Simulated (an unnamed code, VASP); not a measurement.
## Two plane-wave programs on Y

Contents of INCAR:

```
  ALGO = Fast
  EDIFF = 1E-6
  ENCUT = 520
  GGA = PS
  ISIF = 2
  ISMEAR = 0
  LASPH = True
  LCHARG = True
  LELF = True
  LREAL = False
  LVHAR = True
  LWAVE = False
  NBANDS = 18
  NELM = 60
  PREC = Accurate
  SIGMA = 0.15
```

File KPOINTS:

```
k-points
0
Gamma
  18 18 8
```

Contents of POSCAR:

```
Y
1.0
    3.8340741989      0.0000000000      0.0000000000
   -1.9170370994      3.3204056563      0.0000000000
    0.0000000000      0.0000000000      5.6037150000
Y
2
Direct
    0.3333333333      0.6666666667      0.2500000000
    0.6666666667      0.3333333333      0.7500000000
```

Input for the unnamed code:

```yaml
crystal:
  lattice:
    - [3.8340741989, 0.0, 0.0]
    - [-1.9170370994, 3.3204056563, 0.0]
    - [0.0, 0.0, 5.603715]
  atoms:
    - { symbol: "Y", position: [0.3333333333, 0.6666666667, 0.25] }
    - { symbol: "Y", position: [0.6666666667, 0.3333333333, 0.75] }
basis:
  ecutwfc: 420
kpoints:
  mp_grid: { grid: [18, 18, 8] }
hamiltonian:
  xc: pbesol
scf:
  occupations: { method: gaussian, width: 0.15 }
output:
  forces: true
  stress: true
  eigenvalues: true
  write_density: true
  write_potential: true
  elf: true
  volumetric_format: npy
```

Change from the starting cell: strain +0.050 along x and y, -0.025 along z, atoms carried along.

Alike in both runs: task single point; functional PBEsol; k mesh 18 × 18 × 8; occupations gaussian, width 0.15 eV; no spin polarisation.

```csv
,VASP,unnamed code
version,VASP 6.6.1,unnamed code
potentials or method,"VASP PAW PBE potentials, release 64 (Y_sv)","scalar-relativistic, plane waves, PAW"
plane-wave cutoff (eV),520,420
valence electrons in the cell,22,22
```

```tsv
	VASP	unnamed code	unnamed code less VASP
gap on the k mesh at the Fermi level (eV)	none	none	-
pressure (GPa)	-4.6	-4.5	+0.06
traceless stress, the component that is largest in VASP (GPa)	2.06	2.07	+0.005
```

VASP's potentials were made for PBE, not for PBEsol. A gap of «none» marks a metal or a gap that the smearing closes. With one functional, cell and mesh, what is left measures potentials, basis and numerics.

Run times:

|  | unnamed code | VASP |
| --- | --- | --- |
| wall time | 8.9 s | not given |
| run on | 1 thread | 1 core |
| processor | Arm Neoverse V2 | virtual AMD Turin |
| launch command | `dft run input.yaml --threads 1 --pin off --max-ram 2560MiB --backend cpu --events-out ev --progress --plain --runs-dir out` | `mpirun -np 1 vasp_std > vasp.out` |

Each time is that of a single run on a host shared with other jobs, which can slow it. A time includes anything else that the run computed. The unnamed code was a development build.
